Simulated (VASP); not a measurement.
# GaN (Imm2) in VASP: single point with PBE

Aim: the single point of GaN with PBE.

All numbers are computed with VASP 6.6.1; they aren't measurements. Logs are shortened: lines on timing, memory, paths and dates and some standing lists are left out, and cuts for length are marked.

### 1 The cell of the first run

Symmetry: Imm2, No. 44, orthorhombic system. The conventional cell has a = 3.187 Å, b = 3.187 Å, c = 4.507 Å, α = 90.00°, β = 90.00°, γ = 90.00°. Within 2.4 Å of Ga (site symmetry mm2) lie 4 N at 1.84 to 2.07 Å. N (site symmetry mm2) has 4 Ga at 1.84 to 2.07 Å within 2.4 Å.

### 2 Single point, PBE

Contents of INCAR:

```
SYSTEM = GaN
PREC     = Accurate       ! precision mode
ENCUT    = 520            ! plane-wave cutoff, eV
EDIFF    = 1E-6           ! SCF threshold, eV
ISMEAR   = 0              ! smearing method
SIGMA    = 0.1            ! smearing width, eV
LREAL    = .False.        ! projectors in reciprocal space
LASPH    = .True.         ! aspherical terms in the spheres
NELM     = 100            ! most SCF steps
ALGO     = Normal         ! electronic algorithm
ISIF     = 2              ! what is computed and relaxed
LWAVE    = .False.        ! write WAVECAR
LCHARG   = .False.        ! write CHGCAR
GGA      = PE             ! functional
NBANDS   = 16             ! bands
```

Contents of KPOINTS:

```
Automatic mesh
0
Gamma
  6 6 6
  0 0 0
```

Contents of POSCAR:

```
GaN
1.0
    0.0000000000      2.2535006075      2.2535006075
    2.2535006075      0.0000000000      2.2535006075
    2.2535006075      2.2535006075      0.0000000000
Ga N
1 1
Direct
    0.0443754041     -0.0443754041      0.0443754041
    0.7500000000      0.7500000000      0.7500000000
```

Potentials or basis: VASP PAW PBE potentials, release 64 (Ga_d, N).

Launch:

```console
cat potpaw_PBE.64/Ga_d/POTCAR potpaw_PBE.64/N/POTCAR > POTCAR
mpirun -np 1 vasp_std > vasp.out
```

OUTCAR:

```text
SYSTEM = GaN
   PREC = Accurate
   ENCUT = 520
   EDIFF = 1E-6
   ISMEAR = 0
   LREAL = .False.
   LASPH = .True.
   NELM = 100
   ISIF = 2
   GGA = PE

 ion  position               nearest neighbor table
   1  0.044  0.956  0.044-   2 1.84   2 1.84   2 2.07   2 2.07
   2  0.750  0.750  0.750-   1 1.84   1 1.84   1 2.07   1 2.07

  LATTYP: Found a face centered cubic cell.
 ALAT       =     4.5070012150

  Lattice vectors:

 A1 = (   0.0000000000,   2.2535006075,   2.2535006075)
 A2 = (   2.2535006075,   0.0000000000,   2.2535006075)
 A3 = (   2.2535006075,   2.2535006075,   0.0000000000)

Analysis of symmetry for initial positions (statically):
=====================================================================
 Subroutine PRICEL returns:
 Original cell was already a primitive cell.

 Routine SETGRP: Setting up the symmetry group for a
 face centered cubic supercell.

 Subroutine GETGRP returns: Found  4 space group operations
 (whereof  4 operations were pure point group operations)
 out of a pool of 48 trial point group operations.

The static configuration has the point symmetry C_2v.

Analysis of symmetry for dynamics (positions and initial velocities):
=====================================================================
 Subroutine PRICEL returns:
 Original cell was already a primitive cell.

 Routine SETGRP: Setting up the symmetry group for a
 face centered cubic supercell.

 Subroutine GETGRP returns: Found  4 space group operations
 (whereof  4 operations were pure point group operations)
 out of a pool of 48 trial point group operations.

The dynamic configuration has the point symmetry C_2v.

 Subroutine INISYM returns: Found  4 space group operations
 (whereof  4 operations are pure point group operations),
 and found     1 'primitive' translations

----------------------------------------------------------------------------------------

                                     Primitive cell

  volume of cell :      22.8877

  direct lattice vectors                    reciprocal lattice vectors
     0.000000000  2.253500607  2.253500607    -0.221877020  0.221877020  0.221877020
     2.253500607  0.000000000  2.253500607     0.221877020 -0.221877020  0.221877020
     2.253500607  2.253500607  0.000000000     0.221877020  0.221877020 -0.221877020

  length of vectors
     3.186931122  3.186931122  3.186931122     0.384302272  0.384302272  0.384302272

  position of ions in fractional coordinates (direct lattice)
     0.044375404  0.955624596  0.044375404
     0.750000000  0.750000000  0.750000000

  ion indices of the primitive-cell ions
   primitive index   ion index
                 1           1
                 2           2

----------------------------------------------------------------------------------------

 KPOINTS: Automatic mesh

Automatic generation of k-mesh.
 Grid dimensions read from file:
 generate k-points for:    6    6    6

 Generating k-lattice:

  Cartesian coordinates                     Fractional coordinates (reciprocal lattice)
    -0.036979503  0.036979503  0.036979503     0.166666667  0.000000000  0.000000000
     0.036979503 -0.036979503  0.036979503     0.000000000  0.166666667  0.000000000
     0.036979503  0.036979503 -0.036979503     0.000000000  0.000000000  0.166666667

  Length of vectors
     0.064050379  0.064050379  0.064050379

  Shift w.r.t. Gamma in fractional coordinates (k-lattice)
     0.000000000  0.000000000  0.000000000

 Subroutine IBZKPT returns following result:
 ===========================================

 Found     46 irreducible k-points:

 Following reciprocal coordinates:
            Coordinates               Weight
  0.000000  0.000000  0.000000      1.000000
  0.166667  0.000000  0.000000      4.000000
  0.000000  0.166667  0.000000      4.000000
  0.333333  0.000000  0.000000      4.000000
  0.000000  0.333333  0.000000      4.000000
  0.500000  0.000000  0.000000      2.000000
[... 16 lines left out ...]
  0.166667  0.000000 -0.166667      2.000000
 -0.166667 -0.333333 -0.166667      2.000000
 [... further k-points ...]
   k-points           NKPTS =     46   k-points in BZ     NKDIM =     46   number of bands    NBANDS=     16
   number of dos      NEDOS =    301   number of ions     NIONS =      2
   total plane-waves  NPLWV =  13824
   dimension x,y,z NGX =    24 NGY =   24 NGZ =   24
   dimension x,y,z NGXF=    48 NGYF=   48 NGZF=   48
   ions per type =               1   1
   NGX,Y,Z   is equivalent  to a cutoff of  12.52, 12.52, 12.52 a.u.
   NGXF,Y,Z  is equivalent  to a cutoff of  25.04, 25.04, 25.04 a.u.
 SYSTEM =  GaN
   PREC   = accura    normal or accurate (medium, high low for compatibility)
   ISTART =      0    job   : 0-new  1-cont  2-samecut
   ICHARG =      2    charge: 1-file 2-atom 10-const
   ISPIN  =      1    spin polarized calculation?
   LNONCOLLINEAR =      F non collinear calculations
   LSORBIT =      F    spin-orbit coupling
   LASPH  =      T    aspherical Exc in radial PAW
   ENCUT  =  520.0 eV  38.22 Ry    6.18 a.u.   5.93  5.93  5.93*2*pi/ulx,y,z
   NELM   =    100;   NELMIN=  2; NELMDL= -5     # of ELM steps
   EDIFF  = 0.1E-05   stopping-criterion for ELM
   LREAL  =      F    real-space projection
   EDIFFG = 0.1E-04   stopping-criterion for IOM
   NSW    =      0    number of steps for IOM
   IBRION =     -1    ionic relax: 0-MD 1-quasi-New 2-CG
   NFREE  =      0    steps in history (QN), initial steepest desc. (CG)
   ISIF   =      2    stress and relaxation
   ISYM   =      2    0-nonsym 1-usesym 2-fastsym
   POTIM  = 0.5000    time-step for ionic-motion
   TEBEG  =    0.0;   TEEND  =   0.0 temperature during run
   PSTRESS=    0.0 pullay stress
   NELECT =      18.0000    total number of electrons
   NUPDOWN=      -1.0000    fix difference up-down
   EMIN   =  10.00;   EMAX   =-10.00  energy-range for DOS
   EFERMI =   0.00;   METHOD = LEGACY
   ISMEAR =     0;   SIGMA  =   0.10  broadening in eV -4-tet -1-fermi 0-gaus
   EFERMI_NEDOS =   21; number of points for ismear=-14 and -15
   IALGO  =     38    algorithm
   IMIX   =      4    mixing-type and parameters
     AMIX     =   0.40;   BMIX     =  1.00
     AMIX_MAG =   1.60;   BMIX_MAG =  1.00
  volume/ion in A,a.u.               =      11.44        77.23
  Fermi-wavevector in a.u.,A,eV,Ry     =   1.511117  2.855596 31.068543  2.283473
  Thomas-Fermi vector in A             =   2.621216
   LORBIT       =      0    0 simple, 1 ext, 2 COOP (PROOUT), +10 PAW based schemes
   GGA     = PE    functional components
   LHFCALC =     F    Hartree Fock is set to
   AEXX    =    0.0000 exact exchange contribution
   IVDW    =     0    specifies the selected vdW correction
   LEPSILON=     F    determine dielectric tensor
   LRPA    =     F    only Hartree local field effects (RPA)
 non-spin polarized calculation
 Gauss-broadening in eV      SIGMA  =   0.10
  energy-cutoff  :      520.00
  volume of cell :       22.89
 maximum number of plane-waves:       636
   NGX = 11   NGY = 11   NGZ = 11

 number of electron      18.0000003 magnetization

 Free energy of the ion-electron system (eV)
  ---------------------------------------------------
  ext. energy  EPLUGINS =         0.00000000
  ---------------------------------------------------
  free energy    TOTEN  =       -11.90000284 eV

  energy without entropy =      -11.90000284  energy(sigma->0) =      -11.90000284

 E-fermi :   6.0587     XC(G=0): -11.6649

 val. band max:        5.5493632841   @ k =   0.0000   0.0000   0.0000
 cond. band min:       7.0227658864   @ k =   0.0000   0.0000   0.0000
 fundamental gap:      1.4734026023
 Fermi energy:         6.0586819425

 k-point     1 :       0.0000    0.0000    0.0000
  band No.  band energies     occupation
      1     -10.7901      2.00000
      2      -8.2944      2.00000
      3      -8.1754      2.00000
      4      -8.1276      2.00000
      5      -7.9273      2.00000
      6      -7.9024      2.00000
[... 8 lines left out ...]
     15      23.5849      0.00000
     16      24.2102      0.00000

 k-point     2 :       0.1667    0.0000    0.0000
  band No.  band energies     occupation
      1     -10.4877      2.00000
      2      -8.2615      2.00000
      3      -8.1452      2.00000
      4      -8.0048      2.00000
      5      -7.9182      2.00000
      6      -7.9067      2.00000
[... 8 lines left out ...]
     15      22.0009      0.00000
     16      22.2050      0.00000

 k-point     3 :       0.0000    0.1667    0.0000
  band No.  band energies     occupation
      1     -10.5359      2.00000
      2      -8.2596      2.00000
      3      -8.1787      2.00000
      4      -7.9549      2.00000
      5      -7.9280      2.00000
      6      -7.9032      2.00000
[... 8 lines left out ...]
     15      22.3375      0.00000
     16      22.4398      0.00000

 k-point     4 :       0.3333    0.0000    0.0000
  band No.  band energies     occupation
      1      -9.9624      2.00000
      2      -8.1688      2.00000
      3      -8.1132      2.00000
      4      -7.9040      2.00000
      5      -7.8853      2.00000
      6      -7.3718      2.00000
[... 8 lines left out ...]
     15      22.4213      0.00000
     16      23.0078      0.00000
[... 324 lines left out ...]
 k-point    22 :      -0.1667    0.1667    0.0000
  band No.  band energies     occupation
      1     -10.1792      2.00000
      2      -8.2174      2.00000
      3      -8.1219      2.00000
      4      -7.9490      2.00000
      5      -7.9166      2.00000
      6      -7.6162      2.00000
[... 8 lines left out ...]
     15      22.2278      0.00000
     16      25.1110      0.00000

 k-point    23 :       0.1667    0.0000   -0.1667
  band No.  band energies     occupation
      1     -10.0955      2.00000
      2      -8.1664      2.00000
      3      -8.1072      2.00000
      4      -7.9337      2.00000
      5      -7.8946      2.00000
      6      -7.7295      2.00000
[... 8 lines left out ...]
     15      22.0383      0.00000
     16      25.2617      0.00000

 k-point    24 :      -0.1667   -0.3333   -0.1667
  band No.  band energies     occupation
      1     -10.2296      2.00000
      2      -8.2168      2.00000
      3      -8.1846      2.00000
      4      -7.9390      2.00000
      5      -7.9205      2.00000
      6      -7.5760      2.00000
[... 8 lines left out ...]
     15      22.4379      0.00000
     16      25.1218      0.00000

 [... further k-points ...]

------------------------ aborting loop because EDIFF is reached ----------------------------------------

  FORCE on cell =-STRESS in cart. coord.  units (eV):
  Direction    XX          YY          ZZ          XY          YZ          ZX
  --------------------------------------------------------------------------------------
  -------------------------------------------------------------------------------------
  Total        1.5134727      0.7536912      1.5134727      0.0000000      0.0000000     -1.7329086
  in kB      105.9454081     52.7595421    105.9454081      0.0000000      0.0000000   -121.3062604
  external PRESSURE =      88.2167861 kB  Pullay stress =       0.0000000 kB

 VOLUME and BASIS-vectors are now :
 -----------------------------------------------------------------------------
  energy-cutoff  :      520.00
  volume of cell :       22.89
      direct lattice vectors                 reciprocal lattice vectors
     0.000000000  2.253500607  2.253500607    -0.221877020  0.221877020  0.221877020
     2.253500607  0.000000000  2.253500607     0.221877020 -0.221877020  0.221877020
     2.253500607  2.253500607  0.000000000     0.221877020  0.221877020 -0.221877020

 POSITION                                       TOTAL-FORCE (eV/Angst)
 -----------------------------------------------------------------------------------
      2.25350      0.20000      2.25350         0.000000     -2.324657      0.000000
      3.38025      3.38025      3.38025         0.000000      2.324657      0.000000
 -----------------------------------------------------------------------------------
    total drift:                               -0.000004      0.000076     -0.000003

  FREE ENERGIE OF THE ION-ELECTRON SYSTEM (eV)
  ---------------------------------------------------
  free  energy   TOTEN  =       -11.9000028441 eV

  energy  without entropy=      -11.9000028441  energy(sigma->0) =      -11.90000284
```

It took 19 s on 1 thread of AMD EPYC 7R43 (Zen 3), shared host; peak memory 0.11 GiB.

Results:

```yaml
Free_energy: -11.9000 eV
Pressure: 8.8 GPa
Largest_force: 2.325 eV/Å
Band_gap_on_the_k_mesh: 1.47 eV, direct
```

Forces in eV/Å, atoms in the order of the input:
```
Ga   0.000 -2.325  0.000
N    0.000  2.325  0.000
```

Stress tensor (GPa, compression positive):
```
 10.59   0.00 -12.13
  0.00   5.28   0.00
-12.13   0.00  10.59
```

Levels at points of the mesh, in eV from the valence-band top:
| k point | band 6 | band 7 | band 8 | band 9 | band 10 | band 11 | band 12 | band 13 |
| --- | --- | --- | --- | --- | --- | --- | --- | --- |
| (0.00, 0.00, 0.00) | -13.45 | -0.78 | -0.16 | 0.00 | 1.47 | 9.93 | 10.03 | 10.56 |
| (0.50, 0.00, 0.00) | -12.14 | -7.67 | -1.60 | -0.81 | 4.50 | 8.45 | 9.45 | 11.23 |
| (0.00, 0.50, 0.00) | -12.14 | -6.93 | -1.73 | -0.75 | 4.17 | 8.31 | 9.25 | 10.82 |
| (0.50, 0.50, 0.00) | -11.78 | -6.50 | -2.88 | -2.83 | 2.96 | 6.18 | 11.33 | 13.81 |
| (0.50, 0.00, 0.50) | -11.64 | -6.29 | -3.28 | -2.72 | 3.03 | 6.47 | 11.33 | 13.24 |

Caveat: forces of over 1 eV/Å act on the atoms, so gaps and moduli don't describe the material at rest. A hybrid or GW would open this gap; PBE tends to underestimate it.
